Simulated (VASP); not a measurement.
# Fe (P6_3/mmc) in VASP: settings compared

The runs below take Fe through elastic constants, with LDA, PBEsol.

Program: VASP 6.6.1. These are calculated values, not measurements. Logs are shortened: lines on timing, memory, paths and dates and some standing lists are left out, and cuts for length are marked.

## 1. The cell of the first run

Symmetry: P6_3/mmc, No. 194, hexagonal system. The conventional cell has a = 2.434 Å, b = 2.434 Å, c = 3.842 Å, α = 90.00°, β = 90.00°, γ = 120.00°. Fe (site symmetry -6m2) has 12 Fe at 2.38 to 2.43 Å within 3.1 Å.

This isn't the form of Fe at room conditions, which is bcc.

## 2. Elastic constants, LDA, collinear spin, ferromagnetic start

The input, INCAR:

```
PREC = Accurate
ENCUT = 600
EDIFF = 1E-8
ISMEAR = -1
SIGMA = 0.05
LREAL = F
LASPH = T
NELM = 150
ALGO = Normal
ISIF = 3
LWAVE = F
LCHARG = T
ISPIN = 2
MAGMOM = 3 3
LORBIT = 11
LMAXMIX = 4
GGA = CA
NBANDS = 19
IBRION = 6
NFREE = 2
POTIM = 0.015
NSW = 1
```

The input, KPOINTS:

```
Automatic mesh
0
Gamma
  9 9 5
```

The input, POSCAR:

```
Fe
1.0
    2.4341575853      0.0000000000      0.0000000000
   -1.2170787927      2.1080423057      0.0000000000
    0.0000000000      0.0000000000      3.8419344700
Fe
2
Direct
    0.6666666667      0.3333333333      0.7500000000
    0.3333333333      0.6666666667      0.2500000000
```

Potentials or basis: VASP PAW LDA potentials, release 64 (Fe).

On the command line:

```
$ cat potpaw_LDA.64/Fe/POTCAR > POTCAR
$ mpirun -np 1 vasp_std > vasp.out
```

OUTCAR:

```text
PREC = Accurate
   ENCUT = 600
   EDIFF = 1E-8
   ISMEAR = -1
   LREAL = F
   LASPH = T
   NELM = 150
   ISIF = 3
   ISPIN = 2
   LORBIT = 11
   GGA = CA
   IBRION = 6
   NFREE = 2
   POTIM = 0.015
   NSW = 1

 ion  position               nearest neighbor table
   1  0.667  0.333  0.750-   2 2.38   2 2.38   2 2.38   2 2.38   2 2.38   2 2.38
   2  0.333  0.667  0.250-   1 2.38   1 2.38   1 2.38   1 2.38   1 2.38   1 2.38

  LATTYP: Found a hexagonal cell.
 ALAT       =     2.4341575853
 C/A-ratio  =     1.5783425417

  Lattice vectors:

 A1 = (   2.4341575853,   0.0000000000,   0.0000000000)
 A2 = (  -1.2170787927,   2.1080423057,   0.0000000000)
 A3 = (   0.0000000000,   0.0000000000,   3.8419344700)

Analysis of symmetry for initial positions (statically):
=====================================================================
 Subroutine PRICEL returns:
 Original cell was already a primitive cell.

 Routine SETGRP: Setting up the symmetry group for a
 hexagonal supercell.

 Subroutine GETGRP returns: Found 24 space group operations
 (whereof 12 operations were pure point group operations)
 out of a pool of 24 trial point group operations.

The static configuration has the point symmetry D_3d.
 The point group associated with its full space group is D_6h.

Analysis of symmetry for dynamics (positions and initial velocities):
=====================================================================
 Subroutine PRICEL returns:
 Original cell was already a primitive cell.

 Routine SETGRP: Setting up the symmetry group for a
 hexagonal supercell.

 Subroutine GETGRP returns: Found 24 space group operations
 (whereof 12 operations were pure point group operations)
 out of a pool of 24 trial point group operations.

The dynamic configuration has the point symmetry D_3d.
 The point group associated with its full space group is D_6h.
[... 909 lines left out ...]
  band No.  band energies     occupation
      1      -1.9048      1.00000
      2       2.0036      1.00000
      3       5.3883      1.00000
      4       5.3883      1.00000
      5       5.5441      1.00000
      6       5.8802      1.00000
[... 548 lines left out ...]
  FREE ENERGIE OF THE ION-ELECTRON SYSTEM (eV)
  ---------------------------------------------------
  free  energy   TOTEN  =       -18.8322452901 eV

  energy  without entropy=      -18.8157881083  energy(sigma->0) =      -18.82401670

 INTERNAL STRAIN TENSORS FROM STRAINED CELLS
 ============================================

 INTERNAL STRAIN TENSOR FOR ION    1 for displacements in x,y,z  (eV/Angst):
          X           Y           Z          XY          YZ          ZX
  --------------------------------------------------------------------------------
  x    -0.00000     0.00000     0.00000     3.11467    -0.00000    -0.00000
  y     3.10184    -3.09391     0.00000    -0.00021     0.00000     0.00001
  z     0.00000    -0.00000     0.00000    -0.00000    -0.00055     0.00000

 INTERNAL STRAIN TENSORS FROM DISPLACED ATOMS
 ============================================

 INTERNAL STRAIN TENSOR FOR ION    1 for displacements in x,y,z  (eV/Angst):
          X           Y           Z          XY          YZ          ZX
  --------------------------------------------------------------------------------
  x    -0.00000     0.00000     0.00000     3.10858     0.00000     0.00000
  y     3.10858    -3.10858     0.00000     0.00000     0.00000     0.00000
  z     0.00000     0.00000     0.00000     0.00000    -0.00000     0.00000

 INTERNAL STRAIN TENSOR FOR ION    2 for displacements in x,y,z  (eV/Angst):
          X           Y           Z          XY          YZ          ZX
  --------------------------------------------------------------------------------
  x     0.00000    -0.00000    -0.00000    -3.10858     0.00000     0.00000
  y    -3.10858     3.10858    -0.00000    -0.00000     0.00000     0.00000
  z    -0.00000    -0.00000     0.00000     0.00000     0.00000    -0.00000

 Eigenvectors and eigenvalues of the dynamical matrix
 ----------------------------------------------------

   1 f  =    9.896961 THz    62.184440 2PiTHz  330.127082 cm-1    40.930523 meV
             X         Y         Z           dx          dy          dz
      1.217079  0.702681  2.881451     0.000000   -0.000000    0.707107
     -0.000000  1.405362  0.960484     0.000000   -0.000000   -0.707107
[... 16 lines left out ...]
   5 f  =    0.000000 THz     0.000000 2PiTHz    0.000003 cm-1     0.000000 meV
             X         Y         Z           dx          dy          dz
      1.217079  0.702681  2.881451    -0.584163    0.026932   -0.397528
     -0.000000  1.405362  0.960484    -0.584163    0.026932   -0.397528

   6 f/i=    0.000000 THz     0.000000 2PiTHz    0.000002 cm-1     0.000000 meV
             X         Y         Z           dx          dy          dz
      1.217079  0.702681  2.881451     0.293762   -0.447506   -0.461998
     -0.000000  1.405362  0.960484     0.293762   -0.447506   -0.461998

--------------------------------------------------------------------------------------------------------

 ELASTIC MODULI CONTR FROM IONIC RELAXATION (kBar)
 Direction    XX          YY          ZZ          XY          YZ          ZX
 --------------------------------------------------------------------------------
 XX        -122.8919    122.8919     -0.0000      0.0000      0.0000     -0.0000
 YY         122.8919   -122.8919      0.0000      0.0000     -0.0000      0.0000
 ZZ          -0.0000      0.0000     -0.0000     -0.0000      0.0000     -0.0000
 XY           0.0000      0.0000     -0.0000   -122.8919     -0.0000      0.0000
 YZ           0.0000     -0.0000      0.0000     -0.0000     -0.0000      0.0000
 ZX          -0.0000      0.0000     -0.0000      0.0000      0.0000     -0.0000
 --------------------------------------------------------------------------------

 TOTAL ELASTIC MODULI (kBar)
 Direction    XX          YY          ZZ          XY          YZ          ZX
 --------------------------------------------------------------------------------
 XX        5684.2095   1921.6856   1500.0346     -0.0000     -0.0000     -0.0000
 YY        1921.6856   5684.2095   1500.0346     -0.0000     -0.0000      0.0000
 ZZ        1500.0346   1500.0346   6564.5836     -0.0000     -0.0000     -0.0000
 XY          -0.0000     -0.0000     -0.0000   1881.2619     -0.0000      0.0000
 YZ           0.0000     -0.0000     -0.0000     -0.0000   1839.8810     -0.0000
 ZX          -0.0000     -0.0000     -0.0000      0.0000     -0.0000   1839.8811
 --------------------------------------------------------------------------------

 total charge

# of ion       s       p       d       tot
------------------------------------------
    1        0.553   0.667   6.385   7.605
    2        0.553   0.667   6.385   7.605
--------------------------------------------------
tot          1.106   1.334  12.770  15.211

 magnetization (x)

# of ion       s       p       d       tot
------------------------------------------
    1       -0.000  -0.000   0.000   0.000
    2       -0.000  -0.000   0.000   0.000
--------------------------------------------------
tot         -0.000  -0.000   0.000   0.000
```

OSZICAR:

```text
N       E                     dE             d eps       ncg     rms          rms(c)
DAV:   1     0.859604180453E+02    0.85960E+02   -0.77476E+03  2864   0.129E+03
DAV:   2    -0.158910326320E+02   -0.10185E+03   -0.90154E+02  2757   0.224E+02
[... 188 lines left out ...]
DAV:   3    -0.188323782083E+02    0.79273E-03   -0.56468E-04  4380   0.194E-01    0.630E-02
DAV:   4    -0.188322472332E+02    0.13098E-03   -0.16742E-04  4326   0.103E-01    0.786E-03
DAV:   5    -0.188322460026E+02    0.12307E-05   -0.32695E-06  4990   0.229E-02    0.444E-03
DAV:   6    -0.188322453055E+02    0.69705E-06   -0.10777E-06  4564   0.774E-03    0.803E-04
DAV:   7    -0.188322452920E+02    0.13586E-07   -0.38399E-08  4254   0.198E-03    0.179E-04
DAV:   8    -0.188322452901E+02    0.18581E-08   -0.63824E-10  2322   0.336E-04
  17 F= -.18832245E+02 E0= -.18824017E+02  d E =-.164572E-01  mag=     0.0000
```

stdout:

```text
POSCAR found type information on POSCAR Fe
 POSCAR found :  1 types and       2 ions
 scaLAPACK will be used
 LDA part: xc-table for (Slater(with rela. corr.)+CA(PZ))
 , standard interpolation
 POSCAR, INCAR and KPOINTS ok, starting setup
 FFT: planning ... GRIDC
 FFT: planning ... GRID_SOFT
 FFT: planning ... GRID
 WAVECAR not read
 entering main loop
 Found     2 degrees of freedom:
 Adding 6 more for cell shape distortion
 Finite differences POTIM= 0.01500 DOF=   8
 bond charge predicted
 Finite differences progress:
 bond charge predicted
 Finite differences progress:
 bond charge predicted
 Finite differences progress:
 bond charge predicted
 Finite differences progress:
 bond charge predicted
 Finite differences progress:
 bond charge predicted
 Finite differences progress:
 bond charge predicted
 Finite differences progress:
 bond charge predicted
 Finite differences progress:
 bond charge predicted
 Finite differences progress:
 bond charge predicted
 Finite differences progress:
 bond charge predicted
 Finite differences progress:
 bond charge predicted
 Finite differences progress:
 bond charge predicted
 Finite differences progress:
 bond charge predicted
 Finite differences progress:
 bond charge predicted
 Finite differences progress:
 bond charge predicted
 Finite differences progress:
```

Run time: 5.8 min. Hardware: 1 thread of AMD EPYC 9R45 (Zen 5), shared host; peak memory 0.26 GiB.

Results:

```
Net moment                                            : 0.00 μB per cell
Valence electrons inside the program's atomic spheres : Fe 7.61
Voigt bulk modulus                                    : 298 GPa
Highest phonon frequency at Γ                         : 330 cm⁻¹
```

Phonon frequencies in cm⁻¹ (negative: imaginary):
```csv
q point,frequencies
"(0.000, 0.000, 0.000)",0 0 0 249 249 330
```

Elastic tensor in Voigt notation (GPa, in the Cartesian axes of the cell as first typed):
```
557 181 139   0   0   0
181 557 139   0   0   0
139 139 646   0   0   0
  0   0   0 184   0   0
  0   0   0   0 184   0
  0   0   0   0   0 188
```

Clamped-ion elastic tensor (GPa):
```
569 169 139   0   0   0
169 569 139   0   0   0
139 139 646   0   0   0
  0   0   0 184   0   0
  0   0   0   0 184   0
  0   0   0   0   0 200
```

On the elastic constants: the pressures along x, y and z are −11.3, −11.3 and −10.5 GPa, from OUTCAR's first "in kB" line. VASP's IBRION = 6 tables leave the pressure out of the nine constants of the upper-left block (C11, C12, …, C33). This is a convention, and it matters only for a stressed cell: the moduli and the test of stability need the slopes of stress against strain, which include it. So each of those nine had the mean of the pressures along its two axes added, and the others, such as C44, are unchanged. For a stress that isn't hydrostatic this is approximate, and the constants may still be off by about 0.72 GPa. That makes C11 557 GPa in place of 568, and the Voigt bulk modulus 298 GPa in place of 309. The table in the OUTCAR excerpt is as VASP printed it.

Caveat: the cell is under stress, which shifts elastic constants; the moments typed at the start vanished in this run.

(Continued in part 2 of 2.)
